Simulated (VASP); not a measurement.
# VN2 (I4/mcm) in VASP: notebook, part 2 of 2

VASP 6.6.1.

## (4) Relaxation of shape and atoms at fixed volume, PBE (7.22 Å³/atom)

This run uses another cell than the first one, of 7.22 Å³/atom.

INCAR

```
  PREC = Accurate
  ENCUT = 600
  EDIFF = 1E-6
  ISMEAR = 0
  SIGMA = 0.1
  LREAL = F
  LASPH = T
  NELM = 100
  ALGO = Fast
  ISIF = 4
  LWAVE = F
  LCHARG = F
  GGA = PE
  IBRION = 2
  NSW = 50
  EDIFFG = -0.01
```

KPOINTS

```
Automatic mesh
0
Gamma
  12 12 12
```

POSCAR

```
VN2
1.0
   -2.1113414115      2.1113414115      2.4290334843
    2.1113414115     -2.1113414115      2.4290334843
    2.1113414115      2.1113414115     -2.4290334843
V N
2 4
Direct
    0.2500000000      0.2500000000      0.0000000000
    0.7500000000      0.7500000000      0.0000000000
    0.1143182245      0.6143182245      0.7286364490
    0.6143182245      0.8856817755      0.5000000000
    0.8856817755      0.3856817755      0.2713635510
    0.3856817755      0.1143182245      0.5000000000
```

Potentials or basis: VASP PAW PBE potentials, release 64 (V_sv, N).

The run is started by

```bash
cat potpaw_PBE.64/V_sv/POTCAR potpaw_PBE.64/N/POTCAR > POTCAR
mpirun -np 1 vasp_std > vasp.out
```

OUTCAR:

```text
PREC = Accurate
   ENCUT = 600
   EDIFF = 1E-6
   ISMEAR = 0
   LREAL = F
   LASPH = T
   NELM = 100
   ISIF = 4
   GGA = PE
   IBRION = 2
   NSW = 50
   EDIFFG = -0.01

 ion  position               nearest neighbor table
   1  0.250  0.250  0.000-   5 2.09   3 2.09   6 2.09   6 2.09   4 2.09   4 2.09   3 2.09   5 2.09
                             2 2.43   2 2.43
   2  0.750  0.750  0.000-   5 2.09   3 2.09   4 2.09   4 2.09   6 2.09   6 2.09   5 2.09   3 2.09
                             1 2.43   1 2.43
   3  0.114  0.614  0.729-   5 1.37   1 2.09   2 2.09   2 2.09   1 2.09
   4  0.614  0.886  0.500-   6 1.37   2 2.09   1 2.09   2 2.09   1 2.09
   5  0.886  0.386  0.271-   3 1.37   2 2.09   1 2.09   2 2.09   1 2.09
   6  0.386  0.114  0.500-   4 1.37   1 2.09   2 2.09   1 2.09   2 2.09

  LATTYP: Found a body centered tetragonal cell.
 ALAT       =     4.2226828230
 C/A-ratio  =     1.1504693040

  Lattice vectors:

 A1 = (  -2.1113414115,   2.1113414115,   2.4290334843)
 A2 = (   2.1113414115,  -2.1113414115,   2.4290334843)
 A3 = (   2.1113414115,   2.1113414115,  -2.4290334843)

Analysis of symmetry for initial positions (statically):
=====================================================================
 Subroutine PRICEL returns:
 Original cell was already a primitive cell.

 Routine SETGRP: Setting up the symmetry group for a
 body centered tetragonal supercell.

 Subroutine GETGRP returns: Found 16 space group operations
 (whereof  8 operations were pure point group operations)
 out of a pool of 16 trial point group operations.

The static configuration has the point symmetry C_4h.
 The point group associated with its full space group is D_4h.

Analysis of symmetry for dynamics (positions and initial velocities):
=====================================================================
 Subroutine PRICEL returns:
 Original cell was already a primitive cell.

[... 142 lines left out ...]
   LHFCALC =     F    Hartree Fock is set to
   AEXX    =    0.0000 exact exchange contribution
   IVDW    =     0    specifies the selected vdW correction
   LEPSILON=     F    determine dielectric tensor
   LRPA    =     F    only Hartree local field effects (RPA)
 conjugate gradient relaxation of ions
 non-spin polarized calculation
 RMM-DIIS sequential band-by-band and
 Gauss-broadening in eV      SIGMA  =   0.10
  energy-cutoff  :      600.00
  volume of cell :       43.31
 maximum number of plane-waves:      1466
   NGX = 15   NGY = 15   NGZ = 15

--------------------------------------- Ionic step        1  -------------------------------------------

 number of electron      46.0000003 magnetization

 Free energy of the ion-electron system (eV)
  ---------------------------------------------------
  ext. energy  EPLUGINS =         0.00000000
  ---------------------------------------------------
  free energy    TOTEN  =       -53.16264344 eV

  energy without entropy =      -53.15157890  energy(sigma->0) =      -53.15711117

------------------------ aborting loop because EDIFF is reached ----------------------------------------

  FORCE on cell =-STRESS in cart. coord.  units (eV):
  Direction    XX          YY          ZZ          XY          YZ          ZX
  --------------------------------------------------------------------------------------
  -------------------------------------------------------------------------------------
  Total        6.4469139      6.4469139      5.9812746      0.0000000      0.0000000      0.0000000
  in kB      238.4800344    238.4800344    221.2554101      0.0000000      0.0000000      0.0000000
  external PRESSURE =     232.7384930 kB  Pullay stress =       0.0000000 kB
[... 147 lines left out ...]
--------------------------------------- Ionic step        5  -------------------------------------------

 number of electron      46.0000003 magnetization

 Free energy of the ion-electron system (eV)
  ---------------------------------------------------
  ext. energy  EPLUGINS =         0.00000000
  ---------------------------------------------------
  free energy    TOTEN  =       -53.16580626 eV

  energy without entropy =      -53.15483231  energy(sigma->0) =      -53.16031928

 E-fermi :  12.4853     XC(G=0): -14.0330

 val. band max:       12.4835152532   @ k =  -0.2500  -0.4167   0.1667
 cond. band min:      12.4855187374   @ k =   0.5000   0.5000   0.5000
 fundamental gap:      0.0020034842
 Fermi energy:        12.4852528274

 k-point     1 :       0.0000    0.0000    0.0000
  band No.  band energies     occupation
      1     -53.1735      2.00000
      2     -52.9578      2.00000
      3     -27.3734      2.00000
      4     -27.0265      2.00000
      5     -27.0265      2.00000
      6     -27.0237      2.00000
[... 709 lines left out ...]
     26      13.5603      0.00000
     27      14.1565      0.00000

 [... further k-points ...]

------------------------ aborting loop because EDIFF is reached ----------------------------------------

  FORCE on cell =-STRESS in cart. coord.  units (eV):
  Direction    XX          YY          ZZ          XY          YZ          ZX
  --------------------------------------------------------------------------------------
  -------------------------------------------------------------------------------------
  Total        6.1469267      6.1469267      6.1316138      0.0000000     -0.0000000      0.0000000
  in kB      227.3831043    227.3831043    226.8166598      0.0000000     -0.0000000      0.0000000
  external PRESSURE =     227.1942895 kB  Pullay stress =       0.0000000 kB
[... 21 lines left out ...]
  FREE ENERGIE OF THE ION-ELECTRON SYSTEM (eV)
  ---------------------------------------------------
  free  energy   TOTEN  =       -53.1658062550 eV

  energy  without entropy=      -53.1548323085  energy(sigma->0) =      -53.16031928

 reached required accuracy - stopping structural energy minimisation
```

CONTCAR:

```text
VN2
   1.00000000000000
    -2.1128321683906313    2.1128321683906313    2.4256069736815089
     2.1128321683906313   -2.1128321683906313    2.4256069736815089
     2.1128321683906313    2.1128321683906313   -2.4256069736815089
  V               N
     2     4
Direct
     0.2500000000000000    0.2500000000000000    0.0000000000000000
     0.7500000000000000    0.7500000000000000    0.0000000000000000
     0.1151307510357244    0.6151307510357243    0.7302615020714418
     0.6151307510357243    0.8848692489642757    0.5000000000000000
     0.8848692489642757    0.3848692489642755    0.2697384979285584
     0.3848692489642755    0.1151307510357244    0.5000000000000000

  0.00000000E+00  0.00000000E+00  0.00000000E+00
  0.00000000E+00  0.00000000E+00  0.00000000E+00
  0.00000000E+00  0.00000000E+00  0.00000000E+00
  0.00000000E+00  0.00000000E+00  0.00000000E+00
  0.00000000E+00  0.00000000E+00  0.00000000E+00
  0.00000000E+00  0.00000000E+00  0.00000000E+00
```

It took 14 min on 1 thread of Oxide Virtual Turin-like, shared host; peak memory 0.3 GiB.

What came out:

```yaml
Free_energy: -53.1658 eV
Energy_gained_by_relaxing: 0.5 meV/atom
Ionic_steps: 5
Pressure_after_relaxing: 22.7 GPa
Largest_force_after_relaxing: 0.004 eV/Å
Band_gap_on_the_k_mesh: zero (bands 23 and 24 overlap by 0.42 eV)
```

Forces in eV/Å, atoms in the order of the input:
```
V    0.000  0.000  0.000
V    0.000  0.000  0.000
N    0.003  0.003  0.000
N   -0.003  0.003  0.000
N   -0.003 -0.003  0.000
N    0.003 -0.003  0.000
```

Step by step:
```
step  energy change (eV)  largest force (eV/Å)  pressure (GPa)  volume (Å³)
   1              0.0000                0.2889           23.27        43.31
   2              0.0058                0.4752           21.77        43.31
   3             -0.0031                0.0062           22.62        43.31
   4             -0.0031                0.0006           22.72        43.31
   5             -0.0032                0.0044           22.72        43.31
```

Final structure:
```
CELL_PARAMETERS angstrom
-2.11283 2.11283 2.42561
2.11283 -2.11283 2.42561
2.11283 2.11283 -2.42561
ATOMIC_POSITIONS crystal
V 0.25000 0.25000 0.00000
V 0.75000 0.75000 0.00000
N 0.11513 0.61513 0.73026
N 0.61513 0.88487 0.50000
N 0.88487 0.38487 0.26974
N 0.38487 0.11513 0.50000
```

Caveat: the run has no spin polarisation. With open d or f shells a metallic result of PBE can be an artefact of self-interaction; +U or a hybrid may open a gap.

## (5) Relaxation of shape and atoms at fixed volume, PBE (7.45 Å³/atom)

This run uses another cell than the first one, of 7.45 Å³/atom.

INCAR

```
PREC = Accurate
ENCUT = 600
EDIFF = 1E-7
ISMEAR = 0
SIGMA = 0.1
LREAL = F
LASPH = T
NELM = 100
ALGO = Fast
ISIF = 4
LWAVE = F
LCHARG = F
GGA = PE
IBRION = 2
NSW = 50
EDIFFG = -0.01
```

KPOINTS

```
regular mesh
0
Gamma
  12 12 12
```

POSCAR

```
VN2
1.0
   -2.1315965026      2.1315965026      2.4591460144
    2.1315965026     -2.1315965026      2.4591460144
    2.1315965026      2.1315965026     -2.4591460144
V N
2 4
Direct
    0.2500000000      0.2500000000      0.0000000000
    0.7500000000      0.7500000000      0.0000000000
    0.1135731475      0.6135731475      0.7271462950
    0.6135731475      0.8864268525      0.5000000000
    0.8864268525      0.3864268525      0.2728537050
    0.3864268525      0.1135731475      0.5000000000
```

The run is started by

```bash
cat potpaw_PBE.64/V_sv/POTCAR potpaw_PBE.64/N/POTCAR > POTCAR
mpirun -np 1 vasp_std > vasp.out
```

Wall time 20 min (1 thread of Oxide Virtual Turin-like, shared host); peak memory 0.3 GiB.

Results (log left out):

| Item | Value |
| --- | --- |
| Free energy | -53.3120 eV |
| Energy gained by relaxing | 0.6 meV/atom |
| Ionic steps | 5 |
| Pressure after relaxing | 10.6 GPa |
| Largest force after relaxing | 0.005 eV/Å |
| Band gap on the k mesh | zero (bands 23 and 24 overlap by 0.41 eV) |

Forces on the atoms (eV/Å):
```
V    0.000  0.000  0.000
V    0.000  0.000  0.000
N    0.003  0.003  0.000
N   -0.003  0.003  0.000
N   -0.003 -0.003  0.000
N    0.003 -0.003  0.000
```

The path:
| step | energy change (eV) | largest force (eV/Å) | pressure (GPa) | volume (Å³) |
| --- | --- | --- | --- | --- |
| 1 | 0.0000 | 0.2967 | 11.26 | 44.69 |
| 2 | 0.0044 | 0.4357 | 9.68 | 44.69 |
| 3 | -0.0036 | 0.0078 | 10.57 | 44.69 |
| 4 | -0.0036 | 0.0021 | 10.58 | 44.69 |
| 5 | -0.0036 | 0.0046 | 10.58 | 44.69 |

Final structure:
```
CELL_PARAMETERS angstrom
-2.13346 2.13346 2.45485
2.13346 -2.13346 2.45485
2.13346 2.13346 -2.45485
ATOMIC_POSITIONS crystal
V 0.25000 0.25000 0.00000
V 0.75000 0.75000 0.00000
N 0.11446 0.61446 0.72892
N 0.61446 0.88554 0.50000
N 0.88554 0.38554 0.27108
N 0.38554 0.11446 0.50000
```

Levels at points of the mesh, in eV from the Fermi level:
| k point | band 21 | band 22 | band 23 | band 24 | band 25 | band 26 |
| --- | --- | --- | --- | --- | --- | --- |
| (0.00, 0.00, 0.00) | -2.80 | -2.68 | -2.68 | 0.78 | 0.98 | 0.98 |
| (0.50, 0.00, 0.00) | -3.27 | -3.27 | 0.15 | 0.15 | 0.77 | 0.77 |
| (0.50, 0.50, 0.00) | -2.90 | -2.72 | -1.42 | 0.00 | 0.87 | 1.14 |
| (0.50, 0.50, 0.50) | -2.16 | -0.31 | -0.24 | -0.11 | -0.04 | 0.01 |

Caveat: the run has no spin polarisation. With open d or f shells a metallic result of PBE can be an artefact of self-interaction; +U or a hybrid may open a gap.

## (6) Overview

```tsv
cell	gap on the mesh (eV)	pressure (GPa)
relaxed from a = 3.807 Å, angles 113.4, 113.4, 101.9°, 6 atoms, atomic positions A	none	37.1
relaxed from a = 3.849 Å, angles 113.5, 113.5, 101.7°, 6 atoms, atomic positions B	none	22.7
relaxed from a = 3.890 Å, angles 113.6, 113.6, 101.6°, 6 atoms, atomic positions C	none	10.6
```

Alike in all rows: task relaxation of shape and atoms at fixed volume; level PBE; potentials or basis VASP PAW PBE potentials, release 64 (V_sv, N); no spin polarisation; k mesh 12 × 12 × 12; cutoff (eV) 600; smearing gaussian 0.1 eV.

Caveats: the run has no spin polarisation.

Total energies depend on the potentials used, so only differences within one code and one set of settings carry meaning.

The gap in the log of VASP goes by the Fermi energy; the results here count the filled bands.